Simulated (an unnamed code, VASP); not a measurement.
**SiC: VASP beside the unnamed code**

```
Si C
1.0
     3.08388    0.00000    0.00000
    -1.54194    2.67072    0.00000
     0.00000    0.00000    4.92650
Si C
2 2
Direct
  0.33333 0.66667 0.00460
  0.66667 0.33333 0.50460
  0.33333 0.66667 0.41030
  0.66667 0.33333 0.91030
```

Alike in both runs: task single point; functional LDA; k mesh 12 × 12 × 6; occupations gaussian, width 0.05 eV; no spin polarisation.

```csv
,VASP,unnamed code
version,VASP 6.6.1,unnamed code
potentials or method,"VASP PAW LDA potentials, release 64 (Si, C), cutoff 520 eV","scalar-relativistic, plane waves, PAW"
valence electrons in the cell,16,16
```

The unnamed code gave:

| Quantity | Value |
| --- | --- |
| gap on the k mesh at the Fermi level (eV) | 1.58 |
| least direct gap on the mesh (eV) | 3.60 |
| pressure (GPa) | 0.6 |
| traceless stress, the component that is largest in VASP (GPa) | -0.59 |
| rms of the force components (eV/Å) | 1.034 |

Q: Estimate VASP's values.

A: gap on the k mesh at the Fermi level (eV): 1.57; least direct gap on the mesh (eV): 3.60; pressure (GPa): 0.9; traceless stress, the component that is largest in VASP (GPa): -0.60; rms of the force components (eV/Å): 1.035.

LDA's correlation is that of Perdew and Zunger in VASP and of Perdew and Wang (1992) in the unnamed code. Atom by atom the forces differ by 0.001 eV/Å (rms over components).

Time and hardware:

|  | VASP | unnamed code |
| --- | --- | --- |
| wall time | not given | 9 s |
| run on | 1 core | 1 thread |
| processor | Intel Xeon 6975P-C | Arm Neoverse N1 |
| launch command | `mpirun -np 1 vasp_std > vasp.out` | `dft run input.yaml --threads 1 --pin off --max-ram 2048MiB --backend cpu --events-out ev --progress --plain --runs-dir out` |

Each time is that of a single run on a host shared with other jobs, which can slow it. A run may also have computed things that aren't shown. The unnamed code was a development build. These times show the scale of the cost.
